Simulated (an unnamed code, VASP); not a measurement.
Os in VASP and in the unnamed code

File POSCAR:

```
Os
1.0
    2.7277032455      0.0000000000      0.0000000000
   -1.3638516228      2.3622603046      0.0000000000
    0.0000000000      0.0000000000      4.2972776792
Os
2
Direct
    0.3333333333      0.6666666667      0.2500000000
    0.6666666667      0.3333333333      0.7500000000
```

INCAR.step1

```
SYSTEM = Os
  PREC = Accurate
  ENCUT = 460
  ISMEAR = -1
  SIGMA = 0.05
  LREAL = .FALSE.
  LASPH = .TRUE.
  NELM = 120
  NBANDS = 23
  GGA = PE
  ALGO = Normal
  EDIFF = 1E-5
  LWAVE = .TRUE.
  LCHARG = .FALSE.
  GGA_COMPAT = .FALSE.
```

INCAR.step2

```
SYSTEM = Os
  PREC = Accurate
  ENCUT = 460
  EDIFF = 1E-8
  ISMEAR = -1
  SIGMA = 0.05
  LREAL = .FALSE.
  LASPH = .TRUE.
  NELM = 120
  ALGO = Normal
  ISIF = 2
  LWAVE = .FALSE.
  LCHARG = .FALSE.
  METAGGA = R2SCAN
  LMIXTAU = .TRUE.
  LEFG = .TRUE.
  NBANDS = 23
  ISTART = 1
  GGA_COMPAT = .FALSE.
```

The input KPOINTS:

```
regular mesh
0
G
  15 15 9
  0 0 0
```

Input for the unnamed code:

```yaml
crystal:
  lattice:
    - [2.7277032455, 0.0, 0.0]
    - [-1.3638516228, 2.3622603046, 0.0]
    - [0.0, 0.0, 4.2972776792]
  atoms:
    - { symbol: Os, position: [0.3333333333, 0.6666666667, 0.25] }
    - { symbol: Os, position: [0.6666666667, 0.3333333333, 0.75] }
kpoints:
  mp_grid: { grid: [15, 15, 9] }
scf:
  occupations: { method: fermi_dirac, width: 0.05 }
hamiltonian:
  xc: r2scan
  pseudopotentials: { kind: paw }
output:
  forces: true
  stress: true
  eigenvalues: true
  efg: { contact_densities: true }
```

Change from the starting cell: volume scaled by 0.98, PAW files.

Alike in both runs: task electric field gradients; functional r2SCAN; k mesh 15 × 15 × 9; occupations fermi-dirac, width 0.05 eV; no spin polarisation.

|  | VASP | unnamed code |
| --- | --- | --- |
| version | VASP 6.6.1 | unnamed code |
| potentials or method | VASP PAW PBE potentials, release 64 (Os_sv_GW) | PAW with the unnamed code's default frozen-core files, scalar-relativistic |
| plane-wave cutoff (eV) | 460 | 500 |
| valence electrons in the cell | 32 | 32 |

The unnamed code gave:

| Quantity | Value |
| --- | --- |
| size of Vzz on the site where it differs most (V/Å²) | 64.3 |

Which values does VASP return?

Size of Vzz on the site where it differs most (V/Å²): 72.9.

VASP's potentials were made for PBE, not for r2SCAN.

Spin-orbit coupling is off throughout.
